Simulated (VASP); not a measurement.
A run of VASP 6.6.1 is set up as follows.

Contents of INCAR:

```
PREC     = Accurate       # precision mode
ENCUT    = 520            # plane-wave cutoff, eV
EDIFF    = 1E-6           # SCF threshold, eV
ISMEAR   = 0              # smearing method
SIGMA    = 0.1            # smearing width, eV
LREAL    = False          # projectors in reciprocal space
LASPH    = True           # aspherical terms in the spheres
NELM     = 60             # most SCF steps
ALGO     = Normal         # electronic algorithm
ISIF     = 2              # what is computed and relaxed
LWAVE    = False          # write WAVECAR
LCHARG   = False          # write CHGCAR
GGA      = PE             # functional
NBANDS   = 45             # bands
```

The input KPOINTS:

```
Automatic mesh
0
Gamma
  12 12 6
```

Contents of POSCAR:

```
InAg2F5
1.0
    4.5775453285      0.0000000000      0.0000000000
   -2.2887726642      3.9642705414      0.0000000000
    0.0000000000      0.0000000000      6.4873041094
In Ag F
1 2 5
Direct
    0.0000000000      0.0000000000      0.5000000000
    0.3333333333      0.6666666667      0.0000000000
    0.6666666667      0.3333333333      0.0000000000
    0.3333333333      0.6666666667      0.6855704226
    0.6666666667      0.3333333333      0.6855704226
    0.6666666667      0.3333333333      0.3144295774
    0.3333333333      0.6666666667      0.3144295774
    0.0000000000      0.0000000000      0.0000000000
```

Potentials or basis: VASP PAW PBE potentials, release 64 (In_d, Ag, F).

Run with:

```bash
$ cat potpaw_PBE.64/In_d/POTCAR potpaw_PBE.64/Ag/POTCAR potpaw_PBE.64/F/POTCAR > POTCAR
$ mpirun -np 1 vasp_std > vasp.out
```

(1) Estimate the pressure.

(2) Predict the band gap on the k mesh.

Results:

(1) -0.3 GPa.

(2) zero (bands 35 and 36 overlap by 0.43 eV).

Caveat: semilocal functionals underestimate gaps, and a narrow one can read as zero; spin-orbit coupling is left out, which moves the levels of the heavy elements.

The PBE single point behind this (8 atoms in its input) took 9.1 min (wall time) on one MPI rank of Intel Xeon 6975P-C (Granite Rapids). The host was shared with other jobs.
